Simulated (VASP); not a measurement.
# MgH2 (I4_1/amd) in VASP: further runs

Runs on MgH2. Level: PBE. Tasks: single point.

Everything below comes from runs of VASP 6.6.1. Logs are shortened: lines on timing, memory, paths and dates and some standing lists are left out, and cuts for length are marked.

## Step 1: The cell of the first run

Symmetry: I4_1/amd, No. 141, tetragonal system. The conventional cell has a = 3.879 Å, b = 3.879 Å, c = 9.670 Å, α = 90.00°, β = 90.00°, γ = 90.00°. Mg (site symmetry -4m2) has 6 H at 1.98 to 2.02 Å within 2.6 Å. Within 2.6 Å of H (site symmetry 2mm) lie 3 Mg at 1.98 to 2.02 Å and 2 H at 2.52 Å.

## Step 2: Single point, PBE (12.13 Å³/atom)

INCAR reads:

```
PREC = Accurate
ENCUT = 520
EDIFF = 1E-6
ISMEAR = 0
SIGMA = 0.02
LREAL = F
LASPH = T
NELM = 80
ALGO = Normal
ISIF = 2
LWAVE = F
LCHARG = F
GGA = PE
NBANDS = 13
```

KPOINTS reads:

```
Automatic mesh
0
Gamma
  8 8 8
```

POSCAR reads:

```
MgH2
1.0
   -1.9395161298      1.9395161298      4.8350569740
    1.9395161298     -1.9395161298      4.8350569740
    1.9395161298      1.9395161298     -4.8350569740
Mg H
2 4
Direct
    0.0000000000      0.0000000000      0.0000000000
    0.7500000000      0.2500000000      0.5000000000
    0.7915440363      0.7915440363      0.0000000000
    0.9584559637      0.4584559637      0.5000000000
    0.5415440363      0.0415440363      0.5000000000
    0.2084559637      0.2084559637      0.0000000000
```

Potentials or basis: VASP PAW PBE potentials, release 64 (Mg, H).

Started as:

```sh
cat potpaw_PBE.64/Mg/POTCAR potpaw_PBE.64/H/POTCAR > POTCAR
mpirun -np 1 vasp_std > vasp.out
```

OUTCAR:

```text
PREC = Accurate
   ENCUT = 520
   EDIFF = 1E-6
   ISMEAR = 0
   LREAL = F
   LASPH = T
   NELM = 80
   ISIF = 2
   GGA = PE

 ion  position               nearest neighbor table
   1  0.000  0.000  0.000-   4 1.98   5 1.98   5 1.98   4 1.98   3 2.02   6 2.02   2 3.10   2 3.10
                             2 3.10   2 3.10
   2  0.750  0.250  0.500-   6 1.98   3 1.98   3 1.98   6 1.98   5 2.02   4 2.02   1 3.10   1 3.10
                             1 3.10   1 3.10
   3  0.792  0.792  0.000-   2 1.98   2 1.98   1 2.02
   4  0.958  0.458  0.500-   1 1.98   1 1.98   2 2.02
   5  0.542  0.042  0.500-   1 1.98   1 1.98   2 2.02
   6  0.208  0.208  0.000-   2 1.98   2 1.98   1 2.02

  LATTYP: Found a body centered tetragonal cell.
 ALAT       =     3.8790322596
 C/A-ratio  =     2.4929191873

  Lattice vectors:

 A1 = (  -1.9395161298,   1.9395161298,   4.8350569740)
 A2 = (   1.9395161298,  -1.9395161298,   4.8350569740)
 A3 = (   1.9395161298,   1.9395161298,  -4.8350569740)

Analysis of symmetry for initial positions (statically):
=====================================================================
 Subroutine PRICEL returns:
 Original cell was already a primitive cell.

 Routine SETGRP: Setting up the symmetry group for a
 body centered tetragonal supercell.

 Subroutine GETGRP returns: Found 16 space group operations
 (whereof  8 operations were pure point group operations)
 out of a pool of 16 trial point group operations.

The static configuration has the point symmetry D_2d.
 The point group associated with its full space group is D_4h.

Analysis of symmetry for dynamics (positions and initial velocities):
=====================================================================
 Subroutine PRICEL returns:
 Original cell was already a primitive cell.

 Routine SETGRP: Setting up the symmetry group for a
 body centered tetragonal supercell.

 Subroutine GETGRP returns: Found 16 space group operations
 (whereof  8 operations were pure point group operations)
 out of a pool of 16 trial point group operations.

The dynamic configuration has the point symmetry D_2d.
 The point group associated with its full space group is D_4h.

 Subroutine INISYM returns: Found 16 space group operations
 (whereof  8 operations are pure point group operations),
 and found     1 'primitive' translations

----------------------------------------------------------------------------------------

                                     Primitive cell

  volume of cell :      72.7526

  direct lattice vectors                    reciprocal lattice vectors
[... 113 lines left out ...]
   IMIX   =      4    mixing-type and parameters
     AMIX     =   0.40;   BMIX     =  1.00
     AMIX_MAG =   1.60;   BMIX_MAG =  1.00
  volume/ion in A,a.u.               =      12.13        81.83
  Fermi-wavevector in a.u.,A,eV,Ry     =   0.784312  1.482134  8.369554  0.615145
  Thomas-Fermi vector in A             =   1.888418
   LORBIT       =      0    0 simple, 1 ext, 2 COOP (PROOUT), +10 PAW based schemes
   GGA     = PE    functional components
   LHFCALC =     F    Hartree Fock is set to
   AEXX    =    0.0000 exact exchange contribution
   IVDW    =     0    specifies the selected vdW correction
   LEPSILON=     F    determine dielectric tensor
   LRPA    =     F    only Hartree local field effects (RPA)
 non-spin polarized calculation
 Gauss-broadening in eV      SIGMA  =   0.02
  energy-cutoff  :      520.00
  volume of cell :       72.75
 maximum number of plane-waves:      1984
 NGX is ok and might be reduce to    42

 number of electron       8.0000000 magnetization

 Free energy of the ion-electron system (eV)
  ---------------------------------------------------
  ext. energy  EPLUGINS =         0.00000000
  ---------------------------------------------------
  free energy    TOTEN  =       -17.43605657 eV

  energy without entropy =      -17.43605657  energy(sigma->0) =      -17.43605657

 E-fermi :  -0.5604     XC(G=0):  -7.6697

 val. band max:       -0.7092337217   @ k =   0.0000   0.0000   0.0000
 cond. band min:       2.6218189605   @ k =  -0.3750   0.3750   0.0000
 fundamental gap:      3.3310526822
 Fermi energy:        -0.5604199289

 k-point     1 :       0.0000    0.0000    0.0000
  band No.  band energies     occupation
      1      -7.1361      2.00000
      2      -2.7229      2.00000
      3      -2.4021      2.00000
      4      -0.7092      2.00000
      5       4.0805      0.00000
      6       5.6714      0.00000
      7       5.6714      0.00000
      8       6.1847      0.00000
      9       6.1847      0.00000
     10       7.0320      0.00000
     11       8.3334      0.00000
     12      13.3271      0.00000
     13      13.5051      0.00000
[... 354 lines left out ...]
  band No.  band energies     occupation
      1      -4.8092      2.00000
      2      -3.8178      2.00000
      3      -3.0080      2.00000
      4      -1.9468      2.00000
      5       2.6812      0.00000
      6       4.6141      0.00000
      7       4.7832      0.00000
      8       5.5568      0.00000
      9       7.2126      0.00000
     10       7.8260      0.00000
     11      10.7357      0.00000
     12      10.9435      0.00000
     13      11.5832      0.00000

 [... further k-points ...]

------------------------ aborting loop because EDIFF is reached ----------------------------------------

  FORCE on cell =-STRESS in cart. coord.  units (eV):
  Direction    XX          YY          ZZ          XY          YZ          ZX
  --------------------------------------------------------------------------------------
  -------------------------------------------------------------------------------------
  Total       -1.1270310     -1.1270310     -1.1567227      0.0000000      0.0000000      0.0000000
  in kB      -24.8197884    -24.8197884    -25.4736668      0.0000000      0.0000000      0.0000000
  external PRESSURE =     -25.0377478 kB  Pullay stress =       0.0000000 kB

 VOLUME and BASIS-vectors are now :
 -----------------------------------------------------------------------------
  energy-cutoff  :      520.00
  volume of cell :       72.75
      direct lattice vectors                 reciprocal lattice vectors
    -1.939516130  1.939516130  4.835056974     0.000000000  0.257796258  0.103411398
     1.939516130 -1.939516130  4.835056974     0.257796258  0.000000000  0.103411398
     1.939516130  1.939516130 -4.835056974     0.257796258  0.257796258  0.000000000

 POSITION                                       TOTAL-FORCE (eV/Angst)
 -----------------------------------------------------------------------------------
      0.00000      0.00000      0.00000        -0.000000     -0.000000      0.000000
      0.00000      1.93952      2.41753        -0.000000     -0.000000      0.000000
      0.00000      0.00000      7.65432         0.000000     -0.000000      0.001341
      0.00000      1.93952      4.43332        -0.000000      0.000000     -0.001341
     -0.00000      1.93952      0.40174        -0.000000      0.000000      0.001341
      0.00000      0.00000      2.01579         0.000000     -0.000000     -0.001341
 -----------------------------------------------------------------------------------
    total drift:                               -0.000000      0.000000      0.000000

  FREE ENERGIE OF THE ION-ELECTRON SYSTEM (eV)
  ---------------------------------------------------
  free  energy   TOTEN  =       -17.4360565686 eV

  energy  without entropy=      -17.4360565686  energy(sigma->0) =      -17.43605657
```

It took 43 s on 1 thread of Intel Xeon 8481C, shared host; peak memory 0.28 GiB.

What came out:

| Quantity | Value |
| --- | --- |
| Free energy | -17.4361 eV |
| Pressure | -2.5 GPa |
| Band gap on the k mesh | 3.33 eV (least direct gap 4.63 eV) |

A k mesh can miss the band edges.

## Step 3: Single point, PBE (10.07 Å³/atom)

This run uses another cell than the first one, of 10.07 Å³/atom.

INCAR reads:

```
PREC = Accurate ; ENCUT = 520
EDIFF = 1E-6 ; ISMEAR = 0
SIGMA = 0.02 ; LREAL = False
LASPH = True ; NELM = 100
ALGO = Normal ; ISIF = 2
LWAVE = False ; LCHARG = False
GGA = PE ; NBANDS = 13
```

KPOINTS is that of step 2.

POSCAR reads:

```
MgH2
1.0
   -1.8362265995      1.8362265995      4.4782944548
    1.8362265995     -1.8362265995      4.4782944548
    1.8362265995      1.8362265995     -4.4782944548
Mg H
2 4
Direct
    0.0000000000      0.0000000000      0.0000000000
    0.7500000000      0.2500000000      0.5000000000
    0.7847970023      0.7847970023      0.0000000000
    0.9652029977      0.4652029977      0.5000000000
    0.5347970023      0.0347970023      0.5000000000
    0.2152029977      0.2152029977      0.0000000000
```

Potentials or basis: VASP PAW PBE potentials, release 64 (Mg, H).

Started as:

```sh
cat potpaw_PBE.64/Mg/POTCAR potpaw_PBE.64/H/POTCAR > POTCAR
mpirun -np 1 vasp_std > vasp.out
```

Wall time 48 s (1 thread of Intel Xeon 8481C, shared host); peak memory 0.26 GiB.

It converged, with:

```
Free energy            : -17.3184 eV
Pressure               : 6.5 GPa
Largest force          : 0.004 eV/Å
Band gap on the k mesh : 3.67 eV (least direct gap 4.75 eV)
```

Forces in eV/Å, atoms in the order of the input:
```
Mg   0.000  0.000  0.000
Mg   0.000  0.000  0.000
H    0.000  0.000  0.004
H    0.000  0.000 -0.004
H    0.000  0.000  0.004
H    0.000  0.000 -0.004
```

Stress tensor (GPa, compression positive):
```
6.57 0.00 0.00
0.00 6.57 0.00
0.00 0.00 6.39
```

Levels at points of the mesh, in eV from the valence-band top:
```tsv
k point	band 2	band 3	band 4	band 5	band 6	band 7
(0.00, 0.00, 0.00)	-1.86	-1.83	0.00	4.75	7.02	7.02
(0.50, 0.00, 0.00)	-3.88	-2.49	-0.99	4.52	7.29	7.70
(0.50, 0.50, 0.00)	-3.01	-2.54	-2.54	3.67	3.67	6.48
(0.50, 0.50, 0.50)	-5.58	-0.31	-0.31	5.63	5.63	9.32
```

Caveat: the cell stands under pressure. A k mesh can miss the band edges.

## Step 4: Single point, PBE

This run uses another cell than the first one, of 11.44 Å³/atom.

INCAR reads:

```
PREC = Accurate ; ENCUT = 520
EDIFF = 1E-6 ; ISMEAR = 0
SIGMA = 0.02 ; LREAL = F
LASPH = T ; NELM = 80
ALGO = Normal ; ISIF = 2
LWAVE = F ; LCHARG = F
GGA = PE ; NBANDS = 13
```

KPOINTS is that of step 3.

POSCAR reads:

```
MgH2
1.0
   -1.9041682961      1.9041682961      4.7322955713
    1.9041682961     -1.9041682961      4.7322955713
    1.9041682961      1.9041682961     -4.7322955713
Mg H
2 4
Direct
    0.0000000000      0.0000000000      0.0000000000
    0.7500000000      0.2500000000      0.5000000000
    0.7899169545      0.7899169545      0.0000000000
    0.9600830455      0.4600830455      0.5000000000
    0.5399169545      0.0399169545      0.5000000000
    0.2100830455      0.2100830455      0.0000000000
```

Started as:

```sh
cat potpaw_PBE.64/Mg/POTCAR potpaw_PBE.64/H/POTCAR > POTCAR
mpirun -np 1 vasp_std > vasp.out
```

Wall time 41 s (1 thread of Intel Xeon 8481C, shared host); peak memory 0.26 GiB.

Results (log left out):

```yaml
Free_energy: -17.4700 eV
Pressure: -0.2 GPa
Band_gap_on_the_k_mesh: 3.50 eV (least direct gap 4.76 eV)
```

Stress tensor (GPa, compression positive):
```
-0.21  0.00  0.00
 0.00 -0.21  0.00
 0.00  0.00 -0.29
```

Levels at points of the mesh, in eV from the valence-band top:
| k point | band 1 | band 2 | band 3 | band 4 | band 5 | band 6 | band 7 | band 8 | band 9 |
| --- | --- | --- | --- | --- | --- | --- | --- | --- | --- |
| (0.00, 0.00, 0.00) | -6.67 | -2.00 | -1.77 | 0.00 | 4.77 | 6.58 | 6.58 | 7.08 | 7.08 |
| (0.50, 0.00, 0.00) | -4.74 | -3.57 | -2.45 | -0.89 | 4.13 | 6.75 | 7.16 | 7.66 | 8.89 |
| (0.50, 0.50, 0.00) | -2.88 | -2.88 | -2.43 | -2.43 | 3.56 | 3.56 | 5.93 | 5.93 | 7.22 |
| (0.50, 0.50, 0.50) | -5.25 | -5.25 | -0.29 | -0.29 | 5.34 | 5.34 | 8.69 | 8.69 | 10.43 |

## Step 5: Single point, PBE (10.41 Å³/atom)

This run uses another cell than the first one, of 10.41 Å³/atom.

INCAR reads:

```
SYSTEM = MgH2
  ALGO = Normal
  EDIFF = 1E-6
  ENCUT = 520
  GGA = PE
  ISIF = 2
  ISMEAR = 0
  LASPH = .TRUE.
  LCHARG = .TRUE.
  LELF = .TRUE.
  LREAL = .FALSE.
  LVHAR = .TRUE.
  LWAVE = .FALSE.
  NBANDS = 13
  NELM = 60
  PREC = Accurate
  SIGMA = 0.02
```

KPOINTS reads:

```
k-points
0
G
  8 8 8
  0 0 0
```

POSCAR reads:

```
MgH2
1.0
   -1.8530942759      1.8530942759      4.5470411583
    1.8530942759     -1.8530942759      4.5470411583
    1.8530942759      1.8530942759     -4.5470411583
Mg H
2 4
Direct
    0.0000000000      0.0000000000      0.0000000000
    0.7500000000      0.2500000000      0.5000000000
    0.7863046249      0.7863046249      0.0000000000
    0.9636953751      0.4636953751      0.5000000000
    0.5363046249      0.0363046249      0.5000000000
    0.2136953751      0.2136953751      0.0000000000
```

Started as:

```sh
cat potpaw_PBE.64/Mg/POTCAR potpaw_PBE.64/H/POTCAR > POTCAR
mpirun -np 1 vasp_std > vasp.out
```

It took 33 s on 1 thread of Intel Xeon 8481C, shared host; peak memory 0.26 GiB.

Results (log left out):

```yaml
Free_energy: -17.3902 eV
Pressure: 4.5 GPa
Largest_force: 0.003 eV/Å
Band_gap_on_the_k_mesh: 3.64 eV (least direct gap 4.75 eV)
```

Forces in eV/Å, atoms in the order of the input:
```
Mg   0.000  0.000  0.000
Mg   0.000  0.000  0.000
H    0.000  0.000  0.003
H    0.000  0.000 -0.003
H    0.000  0.000  0.003
H    0.000  0.000 -0.003
```

Stress tensor (GPa, compression positive):
```
4.52 0.00 0.00
0.00 4.52 0.00
0.00 0.00 4.38
```

Levels at points of the mesh, in eV from the valence-band top:
```csv
k point,band 2,band 3,band 4,band 5,band 6,band 7
"(0.00, 0.00, 0.00)",-1.89,-1.85,0.00,4.75,6.90,6.90
"(0.50, 0.00, 0.00)",-3.80,-2.49,-0.96,4.40,7.14,7.56
"(0.50, 0.50, 0.00)",-2.98,-2.52,-2.52,3.64,3.64,6.32
"(0.50, 0.50, 0.50)",-5.50,-0.31,-0.31,5.56,5.56,9.13
```

Caveat: the cell stands under pressure. A k mesh can miss the band edges.

## Step 6: Single point, PBE

This run uses another cell than the first one, of 11.44 Å³/atom.

INCAR reads:

```
PREC = Accurate ; ENCUT = 520
EDIFF = 1E-6 ; ISMEAR = 0
SIGMA = 0.01 ; LREAL = F
LASPH = T ; NELM = 60
ALGO = Normal ; ISIF = 2
LWAVE = F ; LCHARG = F
GGA = PE ; NBANDS = 13
```

KPOINTS reads:

```
Automatic mesh
0
Gamma
  8 8 8
```

POSCAR reads:

```
MgH2
1.0
   -1.9049016131      1.9049016131      4.7285066464
    1.9049016131     -1.9049016131      4.7285066464
    1.9049016131      1.9049016131     -4.7285066464
Mg H
2 4
Direct
    0.0000000000      0.0000000000      0.0000000000
    0.7500000000      0.2500000000      0.5000000000
    0.7897760025      0.7897760025      0.0000000000
    0.9602239975      0.4602239975      0.5000000000
    0.5397760025      0.0397760025      0.5000000000
    0.2102239975      0.2102239975      0.0000000000
```

Potentials or basis: VASP PAW PBE potentials, release 64 (Mg, H).

Started as:

```sh
cat potpaw_PBE.64/Mg/POTCAR potpaw_PBE.64/H/POTCAR > POTCAR
mpirun -np 1 vasp_std > vasp.out
```

It took 33 s on 1 thread of Intel Xeon 8481C, shared host; peak memory 0.26 GiB.

The run converged. Its results:

| Quantity | Value |
| --- | --- |
| Free energy | -17.4700 eV |
| Pressure | -0.2 GPa |
| Band gap on the k mesh | 3.51 eV (least direct gap 4.76 eV) |

Levels at points of the mesh, in eV from the valence-band top:
| k point | band 1 | band 2 | band 3 | band 4 | band 5 | band 6 | band 7 | band 8 | band 9 |
| --- | --- | --- | --- | --- | --- | --- | --- | --- | --- |
| (0.00, 0.00, 0.00) | -6.67 | -1.99 | -1.76 | 0.00 | 4.77 | 6.57 | 6.57 | 7.08 | 7.08 |
| (0.50, 0.00, 0.00) | -4.74 | -3.57 | -2.45 | -0.89 | 4.14 | 6.76 | 7.15 | 7.66 | 8.89 |
| (0.50, 0.50, 0.00) | -2.88 | -2.88 | -2.43 | -2.43 | 3.56 | 3.56 | 5.94 | 5.94 | 7.23 |
| (0.50, 0.50, 0.50) | -5.25 | -5.25 | -0.28 | -0.28 | 5.34 | 5.34 | 8.70 | 8.70 | 10.45 |

A k mesh can miss the band edges.

## Step 7: Overview

| cell | smearing | gap on the mesh (eV) | pressure (GPa) |
| --- | --- | --- | --- |
| a = 5.559 Å, angles 139.2, 139.2, 59.1°, 6 atoms, atomic positions A | gaussian 0.02 eV | 3.33 | -2.5 |
| a = 5.177 Å, angles 138.4, 138.4, 60.2°, 6 atoms, atomic positions B | gaussian 0.02 eV | 3.67 | 6.5 |
| a = 5.445 Å, angles 139.1, 139.1, 59.3°, 6 atoms, atomic positions C | gaussian 0.02 eV | 3.50 | -0.2 |
| a = 5.248 Å, angles 138.6, 138.6, 59.9°, 6 atoms, atomic positions D | gaussian 0.02 eV | 3.64 | 4.5 |
| a = 5.442 Å, angles 139.0, 139.0, 59.3°, 6 atoms, atomic positions E | gaussian 0.01 eV | 3.51 | -0.2 |

Alike in all rows: task single point; level PBE; potentials or basis VASP PAW PBE potentials, release 64 (Mg, H); no spin polarisation; k mesh 8 × 8 × 8; cutoff (eV) 520.

Caveats: the cell stands under pressure (at least some runs).

Total energies depend on the potentials used, so only differences within one code and one set of settings carry meaning.
